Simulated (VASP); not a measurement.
# Ni (Fm-3m) in VASP: further runs

Runs on Ni. Level: r2SCAN. Tasks: single point.

Everything below comes from runs of VASP 6.6.1. Logs are shortened: lines on timing, memory, paths and dates and some standing lists are left out, and cuts for length are marked.

## (1) The cell of the first run

It takes space group Fm-3m (No. 225, cubic). The conventional cell has a = 3.538 Å, b = 3.538 Å, c = 3.538 Å, α = 90.00°, β = 90.00°, γ = 90.00°. Within 3.3 Å of Ni (site symmetry m-3m) lie 12 Ni at 2.50 Å.

## (2) Single point, r2SCAN

Input file POSCAR:

```
Ni
1.0
    0.0000000000      1.7691000000      1.7691000000
    1.7691000000      0.0000000000      1.7691000000
    3.5382000000      3.5382000000      0.0000000000
Ni
2
Direct
    0.0000000000      0.0000000000      0.0000000000
    0.0000000000      0.0000000000      0.5000000000
```

Input file INCAR.step1:

```
SYSTEM = Ni
ALGO = Normal
EDIFF = 1E-4
ENCUT = 520
GGA = PE
ISMEAR = -1
LASPH = .True.
LCHARG = .False.
LREAL = .False.
LWAVE = .True.
NBANDS = 17
NELM = 60
PREC = Accurate
SIGMA = 0.1
```

Input file INCAR.step2:

```
SYSTEM = Ni
ALGO = Normal
EDIFF = 1E-7
ENCUT = 520
ISIF = 2
ISMEAR = -1
ISTART = 1
LASPH = .True.
LCHARG = .False.
LMIXTAU = .True.
LREAL = .False.
LWAVE = .False.
METAGGA = R2SCAN
NBANDS = 17
NELM = 60
PREC = Accurate
SIGMA = 0.1
```

Input file KPOINTS:

```
k-points
0
Gamma
  14 14 7
  0 0 0
```

Potentials or basis: VASP PAW PBE potentials, release 64 (Ni).

Command:

```bash
> cat potpaw_PBE.64/Ni/POTCAR > POTCAR
> cp INCAR.step1 INCAR
> mpirun -np 1 vasp_std > vasp.out
> cp INCAR.step2 INCAR
> mpirun -np 1 vasp_std > vasp.out
```

OUTCAR:

```text
SYSTEM = Ni
   EDIFF = 1E-7
   ENCUT = 520
   ISIF = 2
   ISMEAR = -1
   ISTART = 1
   LASPH = .True.
   LREAL = .False.
   METAGGA = R2SCAN
   NELM = 60
   PREC = Accurate

 ion  position               nearest neighbor table
   1  0.000  0.000  0.000-   2 2.50   2 2.50   2 2.50   2 2.50   2 2.50   2 2.50
   2  0.000  0.000  0.500-   1 2.50   1 2.50   1 2.50   1 2.50   1 2.50   1 2.50

  LATTYP: Found a trigonal (rhomboedric) cell.
 ALAT       =     4.3333923040
 COS(alpha) =     0.8333333333

  Lattice vectors:

 A1 = (   3.5382000000,   1.7691000000,  -1.7691000000)
 A2 = (   1.7691000000,   1.7691000000,  -3.5382000000)
 A3 = (   1.7691000000,   3.5382000000,  -1.7691000000)

Analysis of symmetry for initial positions (statically):
=====================================================================
 Subroutine PRICEL returns following result:

  LATTYP: Found a face centered cubic cell.
 ALAT       =     3.5382000000

  Lattice vectors:

 A1 = (   0.0000000000,   1.7691000000,   1.7691000000)
 A2 = (   1.7691000000,   0.0000000000,   1.7691000000)
 A3 = (   1.7691000000,   1.7691000000,   0.0000000000)

   2 primitive cells build up your supercell.

 Routine SETGRP: Setting up the symmetry group for a
 trigonal (rhombohedral) supercell.

 Subroutine GETGRP returns: Found 12 space group operations
 (whereof 12 operations were pure point group operations)
 out of a pool of 12 trial point group operations.

The static configuration has the point symmetry D_3d.

Analysis of symmetry for dynamics (positions and initial velocities):
=====================================================================
 Subroutine PRICEL returns following result:

  LATTYP: Found a face centered cubic cell.
 ALAT       =     3.5382000000

  Lattice vectors:

 A1 = (   0.0000000000,   1.7691000000,   1.7691000000)
 A2 = (   1.7691000000,   0.0000000000,   1.7691000000)
 A3 = (   1.7691000000,   1.7691000000,   0.0000000000)

   2 primitive cells build up your supercell.

 Routine SETGRP: Setting up the symmetry group for a
 trigonal (rhombohedral) supercell.

 Subroutine GETGRP returns: Found 12 space group operations
 (whereof 12 operations were pure point group operations)
 out of a pool of 12 trial point group operations.

The dynamic configuration has the point symmetry D_3d.

[... 103 lines left out ...]
   NGX,Y,Z   is equivalent  to a cutoff of  13.29, 13.29, 13.29 a.u.
   NGXF,Y,Z  is equivalent  to a cutoff of  26.58, 26.58, 26.58 a.u.
 SYSTEM =  Ni
   PREC   = accura    normal or accurate (medium, high low for compatibility)
   ISTART =      1    job   : 0-new  1-cont  2-samecut
   ICHARG =      0    charge: 1-file 2-atom 10-const
   ISPIN  =      1    spin polarized calculation?
   LNONCOLLINEAR =      F non collinear calculations
   LSORBIT =      F    spin-orbit coupling
   LASPH  =      T    aspherical Exc in radial PAW
   ENCUT  =  520.0 eV  38.22 Ry    6.18 a.u.   4.65  4.65  9.30*2*pi/ulx,y,z
   NELM   =     60;   NELMIN=  2; NELMDL=  0     # of ELM steps
   EDIFF  = 0.1E-06   stopping-criterion for ELM
   LREAL  =      F    real-space projection
   EDIFFG = 0.1E-05   stopping-criterion for IOM
   NSW    =      0    number of steps for IOM
   IBRION =     -1    ionic relax: 0-MD 1-quasi-New 2-CG
   NFREE  =      0    steps in history (QN), initial steepest desc. (CG)
   ISIF   =      2    stress and relaxation
   ISYM   =      2    0-nonsym 1-usesym 2-fastsym
   POTIM  = 0.5000    time-step for ionic-motion
   TEBEG  =    0.0;   TEEND  =   0.0 temperature during run
   PSTRESS=    0.0 pullay stress
   NELECT =      20.0000    total number of electrons
   NUPDOWN=      -1.0000    fix difference up-down
   EMIN   =  10.00;   EMAX   =-10.00  energy-range for DOS
   EFERMI =   0.00;   METHOD = LEGACY
   ISMEAR =    -1;   SIGMA  =   0.10  broadening in eV -4-tet -1-fermi 0-gaus
   EFERMI_NEDOS =   21; number of points for ismear=-14 and -15
   IALGO  =     38    algorithm
   IMIX   =      4    mixing-type and parameters
     AMIX     =   0.40;   BMIX     =  1.00
     AMIX_MAG =   1.60;   BMIX_MAG =  1.00
  volume/ion in A,a.u.               =      11.07        74.73
  Fermi-wavevector in a.u.,A,eV,Ry     =   1.582386  2.990276 34.068249  2.503946
  Thomas-Fermi vector in A             =   2.682317
   LORBIT       =      0    0 simple, 1 ext, 2 COOP (PROOUT), +10 PAW based schemes
   METAGGA = R2SCAN    functional components
   LHFCALC =     F    Hartree Fock is set to
   AEXX    =    0.0000 exact exchange contribution
   IVDW    =     0    specifies the selected vdW correction
   LEPSILON=     F    determine dielectric tensor
   LRPA    =     F    only Hartree local field effects (RPA)
 non-spin polarized calculation
  energy-cutoff  :      520.00
  volume of cell :       22.15
 maximum number of plane-waves:       609
   NGX =  9   NGY =  9   NGZ = 19

 number of electron      20.0000019 magnetization

 Free energy of the ion-electron system (eV)
  ---------------------------------------------------
  ext. energy  EPLUGINS =         0.00000000
  ---------------------------------------------------
  free energy    TOTEN  =       -23.70100569 eV

  energy without entropy =      -23.52754777  energy(sigma->0) =      -23.61427673

 E-fermi :   8.7259     XC(G=0): -14.2339

 val. band max:        8.7238908658   @ k =   0.5000   0.0000   0.4286
 cond. band min:       8.7393386014   @ k =  -0.4286   0.2143   0.0000
 fundamental gap:      0.0154477357
 Fermi energy:         8.7259487799

 k-point     1 :       0.0000    0.0000    0.0000
  band No.  band energies     occupation
      1      -0.3046      2.00000
      2       4.2863      2.00000
      3       6.8016      2.00000
      4       6.8016      2.00000
      5       6.8919      2.00000
      6       6.8919      2.00000
[... 457 lines left out ...]
      4       6.1825      2.00000
      5       6.4282      2.00000
      6       7.0337      2.00000
[... 9 lines left out ...]
     16      27.2904      0.00000
     17      30.6878      0.00000

 [... further k-points ...]
[... 5 lines left out ...]
  --------------------------------------------------------------------------------------
  -------------------------------------------------------------------------------------
  Total       -1.5851515     -1.5851515     -1.5851515     -0.0001714      0.0001714      0.0001714
  in kB     -114.6738036   -114.6738036   -114.6738036     -0.0123967      0.0123967      0.0123967
  external PRESSURE =    -114.6738036 kB  Pullay stress =       0.0000000 kB

 VOLUME and BASIS-vectors are now :
 -----------------------------------------------------------------------------
  energy-cutoff  :      520.00
  volume of cell :       22.15
      direct lattice vectors                 reciprocal lattice vectors
     0.000000000  1.769100000  1.769100000    -0.282629586  0.282629586  0.282629586
     1.769100000  0.000000000  1.769100000     0.282629586 -0.282629586  0.282629586
     3.538200000  3.538200000  0.000000000     0.141314793  0.141314793 -0.141314793

 POSITION                                       TOTAL-FORCE (eV/Angst)
 -----------------------------------------------------------------------------------
      0.00000      0.00000      0.00000         0.000000      0.000000      0.000000
      1.76910      1.76910      0.00000         0.000000      0.000000     -0.000000
 -----------------------------------------------------------------------------------
    total drift:                               -0.000000     -0.000000      0.000000

  FREE ENERGIE OF THE ION-ELECTRON SYSTEM (eV)
  ---------------------------------------------------
  free  energy   TOTEN  =       -23.7010056860 eV

  energy  without entropy=      -23.5275477740  energy(sigma->0) =      -23.61427673
```

OUTCAR.step1:

```text
SYSTEM = Ni
   EDIFF = 1E-4
   ENCUT = 520
   GGA = PE
   ISMEAR = -1
   LASPH = .True.
   LREAL = .False.
[... 737 lines left out ...]
      0.00000      0.00000      0.00000        -0.000000     -0.000000      0.000000
      1.76910      1.76910      0.00000         0.000000      0.000000     -0.000000
 -----------------------------------------------------------------------------------
    total drift:                               -0.000000     -0.000000      0.000000

  FREE ENERGIE OF THE ION-ELECTRON SYSTEM (eV)
  ---------------------------------------------------
  free  energy   TOTEN  =       -10.9270132959 eV

  energy  without entropy=      -10.7464974106  energy(sigma->0) =      -10.83675535
```

Wall time 3.5 min (1 thread of Intel Xeon Platinum 8488C (Sapphire Rapids), shared host); peak memory 0.18 GiB.

What came out:

| Property | Result |
| --- | --- |
| Free energy | -23.7010 eV |
| Pressure | -11.5 GPa |
| Band gap on the k mesh | zero (band 10 reaches 8.90 eV, above the bottom of band 11 at 8.06 eV) |

Levels at points of the mesh, in eV from the Fermi level:
```
           k point  band 8  band 9  band 10  band 11  band 12  band 13
(0.00, 0.00, 0.00)   -0.82   -0.82    -0.11    -0.04    -0.04     6.23
(0.50, 0.00, 0.00)   -0.04   -0.04     0.17     0.17     2.72     6.23
```

Caveat: the PAW data sets were made with another functional, which shifts forces and pressure a little; the run has no spin polarisation.

## (3) Single point, r2SCAN, collinear spin, ferromagnetic start

POSCAR is that of step 2.

Input file INCAR.step1:

```
SYSTEM = Ni
  PREC = Accurate
  ENCUT = 520
  ISMEAR = -1
  SIGMA = 0.1
  LREAL = .False.
  LASPH = .True.
  NELM = 150
  ISPIN = 2
  MAGMOM = 2 2
  LMAXMIX = 4
  NBANDS = 21
  GGA = PE
  ALGO = Normal
  EDIFF = 1E-4
  LWAVE = .True.
  LCHARG = .False.
```

Input file INCAR.step2:

```
SYSTEM = Ni
  PREC = Accurate
  ENCUT = 520
  EDIFF = 1E-6
  ISMEAR = -1
  SIGMA = 0.1
  LREAL = .False.
  LASPH = .True.
  NELM = 150
  ALGO = Normal
  ISIF = 2
  LWAVE = .False.
  LCHARG = .False.
  ISPIN = 2
  MAGMOM = 2 2
  LORBIT = 11
  LMAXMIX = 4
  METAGGA = R2SCAN
  LMIXTAU = .True.
  NBANDS = 21
  ISTART = 1
```

Input file KPOINTS:

```
regular mesh
0
Gamma
  14 14 7
  0 0 0
```

Potentials or basis: VASP PAW PBE potentials, release 64 (Ni).

Command:

```bash
> cat potpaw_PBE.64/Ni/POTCAR > POTCAR
> cp INCAR.step1 INCAR
> mpirun -np 1 vasp_std > vasp.out
> cp INCAR.step2 INCAR
> mpirun -np 1 vasp_std > vasp.out
```

Wall time 4.7 min (1 thread of Intel Xeon 6975P-C (Granite Rapids), shared host); peak memory 0.22 GiB.

It converged, with:

```
Free energy                                           : -23.8973 eV
Pressure                                              : -9.2 GPa
Net moment                                            : 1.49 μB per cell
Site moments                                          : Ni +0.77 μB
Valence electrons inside the program's atomic spheres : Ni 9.31
```

Levels at points of the mesh, in eV from the Fermi level:
Spin up:
| k point | band 7 | band 8 | band 9 | band 10 | band 11 | band 12 | band 13 | band 14 | band 15 | band 16 |
| --- | --- | --- | --- | --- | --- | --- | --- | --- | --- | --- |
| (0.00, 0.00, 0.00) | -2.82 | -1.64 | -1.64 | -1.07 | -1.07 | -0.36 | 5.51 | 22.84 | 24.39 | 25.32 |
| (0.50, 0.00, 0.00) | -1.07 | -1.01 | -1.01 | -0.95 | -0.36 | 2.48 | 5.51 | 9.19 | 15.24 | 15.24 |
Spin down:
```
           k point  band 5  band 6  band 7  band 8  band 9  band 10  band 11  band 12  band 13  band 14
(0.00, 0.00, 0.00)   -1.54   -1.54   -1.54   -0.87   -0.87    -0.59     0.19     0.19     6.22    22.72
(0.50, 0.00, 0.00)   -1.88   -0.59   -0.14    0.19    0.19     0.56     0.56     2.21     6.22     9.54
```

Caveat: the PAW data sets were made with another functional, which shifts forces and pressure a little.

## (4) Single point, r2SCAN, collinear spin, antiferromagnetic start

POSCAR is that of step 3.

Input file INCAR.step1:

```
ALGO = Normal
EDIFF = 1E-4
ENCUT = 520
GGA = PE
ISMEAR = -1
ISPIN = 2
LASPH = True
LCHARG = False
LMAXMIX = 4
LREAL = False
LWAVE = True
MAGMOM = 2 -2
NBANDS = 21
NELM = 150
PREC = Accurate
SIGMA = 0.1
```

Input file INCAR.step2:

```
ALGO = Normal
EDIFF = 1E-6
ENCUT = 520
ISIF = 2
ISMEAR = -1
ISPIN = 2
ISTART = 1
LASPH = True
LCHARG = False
LMAXMIX = 4
LMIXTAU = True
LORBIT = 11
LREAL = False
LWAVE = False
MAGMOM = 2 -2
METAGGA = R2SCAN
NBANDS = 21
NELM = 150
PREC = Accurate
SIGMA = 0.1
```

Input file KPOINTS:

```
k-points
0
Gamma
  14 14 7
```

Command:

```bash
> cat potpaw_PBE.64/Ni/POTCAR > POTCAR
> cp INCAR.step1 INCAR
> mpirun -np 1 vasp_std > vasp.out
> cp INCAR.step2 INCAR
> mpirun -np 1 vasp_std > vasp.out
```

Run time: 5.4 min. Hardware: 1 thread of Intel Xeon 6975P-C (Granite Rapids), shared host; peak memory 0.22 GiB.

It converged, with:

- Free energy: -23.7010 eV
- Pressure: -11.5 GPa
- Band gap on the k mesh: zero (filled and empty bands overlap)
- Net moment: 0.00 μB per cell
- Valence electrons inside the program's atomic spheres: Ni 9.32

Levels at points of the mesh, in eV from the Fermi level:
Spin up:
```
           k point  band 8  band 9  band 10  band 11  band 12  band 13
(0.00, 0.00, 0.00)   -0.82   -0.82    -0.11    -0.04    -0.04     6.23
(0.50, 0.00, 0.00)   -0.04   -0.04     0.17     0.17     2.72     6.23
```
Spin down:
| k point | band 8 | band 9 | band 10 | band 11 | band 12 | band 13 |
| --- | --- | --- | --- | --- | --- | --- |
| (0.00, 0.00, 0.00) | -0.82 | -0.82 | -0.11 | -0.04 | -0.04 | 6.23 |
| (0.50, 0.00, 0.00) | -0.04 | -0.04 | 0.17 | 0.17 | 2.72 | 6.23 |

Caveat: the starting moments collapsed, and a magnetic state may lie lower; the PAW data sets were made with another functional, which shifts forces and pressure a little.

## (5) Single point, r2SCAN, collinear spin, ferromagnetic start

POSCAR is that of step 4.

Input file INCAR.step1:

```
SYSTEM = Ni
ALGO = Normal ; EDIFF = 1E-4
ENCUT = 520 ; GGA = PE
ISMEAR = -1 ; ISPIN = 2
LASPH = .True. ; LCHARG = .False.
LMAXMIX = 4 ; LREAL = .False.
LWAVE = .True. ; MAGMOM = 0.91 0.91
NBANDS = 21 ; NELM = 150
PREC = Accurate ; SIGMA = 0.1
```

Input file INCAR.step2:

```
SYSTEM = Ni
ALGO = Normal ; EDIFF = 1E-7
ENCUT = 520 ; ISIF = 2
ISMEAR = -1 ; ISPIN = 2
ISTART = 1 ; LASPH = .True.
LCHARG = .False. ; LMAXMIX = 4
LMIXTAU = .True. ; LORBIT = 11
LREAL = .False. ; LWAVE = .False.
MAGMOM = 0.91 0.91 ; METAGGA = R2SCAN
NBANDS = 21 ; NELM = 150
PREC = Accurate ; SIGMA = 0.1
```

Input file KPOINTS:

```
k-points
0
Gamma
  14 14 7
  0 0 0
```

Command:

```bash
> cat potpaw_PBE.64/Ni/POTCAR > POTCAR
> cp INCAR.step1 INCAR
> mpirun -np 1 vasp_std > vasp.out
> cp INCAR.step2 INCAR
> mpirun -np 1 vasp_std > vasp.out
```

Wall time 5 min (1 thread of Intel Xeon 6975P-C (Granite Rapids), shared host); peak memory 0.22 GiB.

It converged, with:

```
Free energy                                           : -23.8973 eV
Pressure                                              : -9.2 GPa
Net moment                                            : 1.49 μB per cell
Site moments                                          : Ni +0.77 μB
Valence electrons inside the program's atomic spheres : Ni 9.31
```

Levels at points of the mesh, in eV from the Fermi level:
Spin up:
```
           k point  band 9  band 10  band 11  band 12  band 13  band 14
(0.00, 0.00, 0.00)   -1.64    -1.07    -1.07    -0.36     5.51    22.84
(0.50, 0.00, 0.00)   -1.01    -0.95    -0.36     2.48     5.51     9.19
```
Spin down:
| k point | band 5 | band 6 | band 7 | band 8 | band 9 | band 10 | band 11 | band 12 | band 13 | band 14 |
| --- | --- | --- | --- | --- | --- | --- | --- | --- | --- | --- |
| (0.00, 0.00, 0.00) | -1.54 | -1.54 | -1.54 | -0.87 | -0.87 | -0.59 | 0.19 | 0.19 | 6.22 | 22.72 |
| (0.50, 0.00, 0.00) | -1.88 | -0.59 | -0.14 | 0.19 | 0.19 | 0.56 | 0.56 | 2.21 | 6.22 | 9.54 |

Caveat: the PAW data sets were made with another functional, which shifts forces and pressure a little.
